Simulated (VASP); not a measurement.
Input of a VASP 6.6.1 run:

File POSCAR:

```
Au
1.0
    0.0000000000      2.0400000000      2.0400000000
    2.0400000000      0.0000000000      2.0400000000
    2.0400000000      2.0400000000      0.0000000000
Au
1
Direct
    0.0000000000      0.0000000000      0.0000000000
```

The input INCAR.step1:

```
SYSTEM = Au
PREC = Accurate
ENCUT = 550
ISMEAR = 0
SIGMA = 0.1
LREAL = .FALSE.
LASPH = .TRUE.
NELM = 120
NBANDS = 12
GGA = PE
ALGO = Normal
EDIFF = 1E-5
LWAVE = .TRUE.
LCHARG = .FALSE.
GGA_COMPAT = .FALSE.
```

The input INCAR.step2:

```
SYSTEM = Au
PREC = Accurate
ENCUT = 550
EDIFF = 1E-6
ISMEAR = 0
SIGMA = 0.1
LREAL = .FALSE.
LASPH = .TRUE.
NELM = 120
ALGO = Normal
ISIF = 2
LWAVE = .FALSE.
LCHARG = .FALSE.
METAGGA = R2SCAN
LMIXTAU = .TRUE.
LUSE_VDW = .TRUE.
IVDW_NL = 2
BPARAM = 11.95
CPARAM = 0.0093
NBANDS = 12
ISTART = 1
GGA_COMPAT = .FALSE.
```

The input KPOINTS:

```
Automatic mesh
0
G
  8 8 8
  0 0 0
```

Potentials or basis: VASP PAW PBE potentials, release 64 (Au).

Run with:

```console
$ cat potpaw_PBE.64/Au/POTCAR > POTCAR
$ cp INCAR.step1 INCAR
$ mpirun -np 1 vasp_std > vasp.out
$ cp INCAR.step2 INCAR
$ mpirun -np 1 vasp_std > vasp.out
```

Problem. What does it give for the band gap on the k mesh?

Solution. Zero (an odd number of electrons rules out a gap without spin polarisation).

Problem. Predict the pressure.

Solution. 4.9 GPa.

Caveat: the cell stands under pressure; the PAW data sets were made with another functional, which shifts forces and pressure a little; spin-orbit coupling is left out, which moves the levels of the heavy elements.

The VASP run behind this took 36 s of wall time on one MPI rank of Intel Xeon 8481C. The host was shared with other jobs.
